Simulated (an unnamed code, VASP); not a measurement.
## One calculation of Ti, two programs

Contents of POSCAR:

```
Ti
1.0
   -1.6410000000      1.6410000000      1.5589500000
    1.6410000000     -1.6410000000      1.5589500000
    1.6410000000      1.6410000000     -1.5589500000
Ti
1
Direct
    0.0000000000      0.0000000000      0.0000000000
```

Contents of INCAR.step1:

```
PREC = Accurate
ENCUT = 520
ISMEAR = 0
SIGMA = 0.15
LREAL = False
LASPH = True
NELM = 60
NBANDS = 12
GGA = PE
ALGO = Normal
EDIFF = 1E-4
LWAVE = True
LCHARG = False
```

Contents of INCAR.step2:

```
PREC = Accurate
ENCUT = 520
EDIFF = 1E-7
ISMEAR = 0
SIGMA = 0.15
LREAL = False
LASPH = True
NELM = 60
ALGO = Normal
ISIF = 2
LWAVE = False
LCHARG = False
METAGGA = R2SCAN
LMIXTAU = True
NBANDS = 12
ISTART = 1
```

KPOINTS

```
regular mesh
0
Gamma
  20 20 20
```

Input for the unnamed code:

```yaml
crystal:
  lattice:
    - [-1.641, 1.641, 1.55895]
    - [1.641, -1.641, 1.55895]
    - [1.641, 1.641, -1.55895]
  atoms:
    - { symbol: Ti, position: [0.0, 0.0, 0.0] }
basis:
  ecutwfc: 500
kpoints:
  mp_grid: { grid: [20, 20, 20] }
hamiltonian:
  xc: r2scan
scf:
  occupations: { method: gaussian, width: 0.15 }
output:
  forces: true
  stress: true
  eigenvalues: true
```

Change from the starting cell: strain +0.000 along x and y, -0.050 along z, atoms carried along.

Alike in both runs: task single point; functional r2SCAN; k mesh 20 × 20 × 20; occupations gaussian, width 0.15 eV; no spin polarisation.

|  | VASP | unnamed code |
| --- | --- | --- |
| version | VASP 6.6.1 | unnamed code |
| potentials or method | VASP PAW PBE potentials, release 64 (Ti_sv) | scalar-relativistic, plane waves, PAW |
| plane-wave cutoff (eV) | 520 | 500 |
| valence electrons in the cell | 12 | 12 |

```csv
,VASP,unnamed code,unnamed code less VASP
gap on the k mesh at the Fermi level (eV),none,none,-
pressure (GPa),3.4,2.9,-0.47
"traceless stress, the component that is largest in VASP (GPa)",-1.47,-1.46,+0.010
```

VASP's potentials were made for PBE, not for r2SCAN. A gap of «none» marks a metal or a gap that the smearing closes.

Cost of the runs:

- unnamed code: 32 s of wall time on 1 thread of an Intel Xeon at 2.5 GHz (Skylake/Cascade Lake), started by `dft run input.yaml --threads 1 --pin off --max-ram 2560MiB --backend cpu --events-out ev --progress --plain --runs-dir out`.

Each run was timed once on a shared host, so it is rough. A run may also have computed things that aren't shown. The unnamed code was a development build. These times show the scale of the cost.
